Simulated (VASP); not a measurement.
The system is HfPb2.

```
Hf Pb
1.0
    -1.99897    1.99897    4.90372
     1.99897   -1.99897    4.90372
     1.99897    1.99897   -4.90372
Hf Pb
1 2
Direct
  0.00000 0.00000 0.00000
  0.66500 0.66500 0.00000
  0.33500 0.33500 0.00000
```

```yaml
Program: VASP 6.6.1
Task: relaxation of cell and atoms
Functional: PBE
Potentials_or_basis: VASP PAW PBE potentials, release 64 (Hf_pv, Pb_d)
Cutoff: 600 eV
k_mesh: 6 × 6 × 6
Occupations: gaussian, width 0.1 eV
Spin: no spin polarisation
```

At the start: pressure -1.3 GPa; volume 26.13 Å³/atom.

**Question.** How do energy, volume and symmetry change on relaxing?

**Answer.** Over 10 steps the energy falls by 40.9 meV/atom and the volume is 25.76 Å³/atom (-1.4 %); space group I4/mmm (No. 139, to 0.1 Å) before and after.

Step by step:
```csv
step,energy change (eV),largest force (eV/Å),pressure (GPa),volume (Å³)
1,0.0000,0.4543,-1.28,78.38
2,-0.0454,0.3034,0.75,76.02
3,-0.0519,0.2115,1.85,74.92
4,-0.0835,0.1267,1.07,75.66
5,-0.1208,0.0011,-0.09,77.22
6,-0.1219,0.0535,-0.29,77.71
7,-0.1223,0.0332,-0.28,77.54
8,-0.1226,0.0470,0.12,77.16
9,-0.1227,0.0415,-0.01,77.30
10,-0.1228,0.0282,-0.01,77.28
```

Final structure:
```cif
data_structure
_symmetry_space_group_name_H-M 'P 1'
_symmetry_Int_Tables_number 1
_cell_length_a 5.9766
_cell_length_b 5.9766
_cell_length_c 5.9766
_cell_angle_alpha 142.872
_cell_angle_beta 142.872
_cell_angle_gamma 53.517
_cell_volume 77.28
loop_
_atom_site_label
_atom_site_type_symbol
_atom_site_fract_x
_atom_site_fract_y
_atom_site_fract_z
_atom_site_occupancy
Hf1 Hf 0.00000 0.00000 0.00000 1
Pb1 Pb 0.65506 0.65506 0.00000 1
Pb2 Pb 0.34494 0.34494 0.00000 1
```

Run time: the PBE cell relaxation behind this (3 atoms in its input) took 5.1 min of wall time on one MPI rank of Intel Xeon 6975P-C (Granite Rapids). Command: `mpirun -np 1 vasp_std > vasp.out`. The host was shared with other jobs, which can slow a run.
